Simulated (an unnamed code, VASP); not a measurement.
**Two plane-wave programs on MgS**

File INCAR:

```
SYSTEM = MgS
ALGO = Normal
EDIFF = 1E-6
EDIFFG = -0.04
ENCUT = 600
GGA = PE
IBRION = 2
ISIF = 3
ISMEAR = 0
LASPH = .TRUE.
LCHARG = .FALSE.
LREAL = .FALSE.
LWAVE = .FALSE.
NELM = 60
NSW = 90
PREC = Accurate
SIGMA = 0.1
```

File KPOINTS:

```
k-points
0
G
  6 6 4
  0 0 0
```

The input POSCAR:

```
MgS
1.0
    3.1306318400      0.0000000000      0.0000000000
   -1.5653159200      2.7112067000      0.0000000000
    0.0000000000      0.0000000000      4.5648429200
Mg S
1 1
Direct
    0.0000000000      0.0000000000      0.0000000000
    0.0000000000      0.0000000000      0.5000000000
```

Input for the unnamed code:

```yaml
crystal:
  lattice:
    - [3.13063184, 0.0, 0.0]
    - [-1.56531592, 2.7112067, 0.0]
    - [0.0, 0.0, 4.56484292]
  atoms:
    - { symbol: Mg, position: [0.0, 0.0, 0.0] }
    - { symbol: S, position: [0.0, 0.0, 0.5] }
basis:
  ecutwfc: 420
kpoints:
  mp_grid: { grid: [6, 6, 4] }
hamiltonian:
  xc: pbe
scf:
  occupations: { method: gaussian, width: 0.1 }
  lower_state_search: "off"
output:
  forces: true
  stress: true
  eigenvalues: true
relax:
  adjacent_minimum: "off"
  f_tol: 0.04
  max_steps: 70
  cell: { stress_tol: 0.4 }
```

Alike in both runs: task relaxation of cell and atoms; functional PBE; k mesh 6 × 6 × 4; occupations gaussian, width 0.1 eV; no spin polarisation.

```csv
,VASP,unnamed code
version,VASP 6.6.1,unnamed code
potentials or method,"VASP PAW PBE potentials, release 64 (Mg, S), cutoff 600 eV","scalar-relativistic, plane waves, PAW"
valence electrons in the cell,8,16
```

The unnamed code gave:

| Property | Result |
| --- | --- |
| gap on the k mesh at the Fermi level, each at its own relaxed structure (eV) | 1.96 |
| relaxed volume (Å³/atom) | 57.42 |
| relaxed cell length with the largest relative difference (Å) | 5.460 |

Problem. Which values does VASP return?

Solution. gap on the k mesh at the Fermi level, each at its own relaxed structure (eV): 1.62; relaxed volume (Å³/atom): 49.35; relaxed cell length with the largest relative difference (Å): 5.065.

One of these differences is far larger than is usual between the two programs; its cause wasn't traced. VASP's potentials hold 8 valence electrons a cell and the unnamed code's 16, so a difference there can come from the potentials and not from the codes.

Noted on VASP's run: the volume moved by over 15 %.

Time and hardware:

- unnamed code: 53 s of wall time on 1 thread of an Intel Xeon at 2.5 GHz (Skylake/Cascade Lake), started by `dft run input.yaml --threads 1 --pin off --max-ram 2560MiB --backend cpu --events-out ev --progress --plain --runs-dir out`.

Each run was timed once on a host shared with other jobs, which can slow it. The unnamed code's time covers its whole relaxation, of 21 steps. The unnamed code was a development build. These times show the scale of the cost.
